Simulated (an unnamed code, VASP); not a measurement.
## KI in VASP and in the unnamed code

File POSCAR:

```
KI
1.0
    2.4250931274     -4.1999476605      0.0000000000
    2.4250931274      4.1999476605      0.0000000000
    0.0000000000      0.0000000000      8.5040356048
K I
2 2
Direct
    0.5000000000      0.5000000000      0.5000000000
    0.5000000000      0.5000000000      0.0000000000
    0.8333973680      0.1666026320      0.2500000000
    0.1666026320      0.8333973680      0.7500000000
```

INCAR.step1

```
SYSTEM = KI
ALGO = Normal
EDIFF = 1E-4
ENCUT = 520
GGA = PE
ISMEAR = 0
LASPH = .True.
LCHARG = .False.
LREAL = .False.
LWAVE = .True.
NBANDS = 24
NELM = 60
PREC = Accurate
SIGMA = 0.01
```

INCAR.step2

```
SYSTEM = KI
ALGO = Normal
EDIFF = 1E-6
ENCUT = 520
ISIF = 2
ISMEAR = 0
ISTART = 1
LASPH = .True.
LCHARG = .True.
LELF = .True.
LMIXTAU = .True.
LREAL = .False.
LVHAR = .True.
LWAVE = .False.
METAGGA = R2SCAN
NBANDS = 24
NELM = 60
PREC = Accurate
SIGMA = 0.01
```

KPOINTS

```
k-points
0
Gamma
  6 6 4
  0 0 0
```

Input for the unnamed code:

```yaml
crystal:
  lattice:
    - [2.4250931274, -4.1999476605, 0.0]
    - [2.4250931274, 4.1999476605, 0.0]
    - [0.0, 0.0, 8.5040356048]
  atoms:
    - { symbol: K, position: [0.5, 0.5, 0.5] }
    - { symbol: K, position: [0.5, 0.5, 0.0] }
    - { symbol: I, position: [0.833397368, 0.166602632, 0.25] }
    - { symbol: I, position: [0.166602632, 0.833397368, 0.75] }
kpoints:
  mp_grid: { grid: [6, 6, 4] }
hamiltonian:
  xc: r2scan
scf:
  occupations: { method: fixed }
  n_extra_bands: 5
output:
  forces: true
  stress: true
  eigenvalues: true
```

Alike in both runs: task single point; functional r2SCAN; k mesh 6 × 6 × 4; no spin polarisation.

|  | VASP | unnamed code |
| --- | --- | --- |
| version | VASP 6.6.1 | unnamed code |
| potentials or method | VASP PAW PBE potentials, release 64 (K_sv, I) | plane waves, PAW |
| plane-wave cutoff (eV) | 520 | 500 |
| occupations | gaussian, width 0.01 eV | fixed |
| valence electrons in the cell | 32 | 52 |

```csv
,VASP,unnamed code,unnamed code less VASP
gap on the k mesh at the Fermi level (eV),4.57,4.57,+0.003
pressure (GPa),0.4,0.4,0.00
```

VASP's potentials were made for PBE, not for r2SCAN. VASP's potentials hold 32 valence electrons a cell and the unnamed code's 52, so a difference there can come from the potentials and not from the codes.

Spin-orbit coupling is off throughout.

Time and hardware:

|  | VASP | unnamed code |
| --- | --- | --- |
| wall time | not given | 5.5 s |
| run on | 1 core | 2 threads |
| processor | AMD EPYC 7R13 (Zen 3) | Intel Xeon 6975P-C (Granite Rapids) |
| launch command | `mpirun -np 1 vasp_std > vasp.out` | `dft run input.yaml --threads 2 --pin off --max-ram 2764MiB --backend cpu --events-out ev --progress --plain --runs-dir out` |

Each run was timed once on a host shared with other jobs, which can slow it. A time includes anything else that the run computed. The unnamed code was a development build. These times show the scale of the cost.
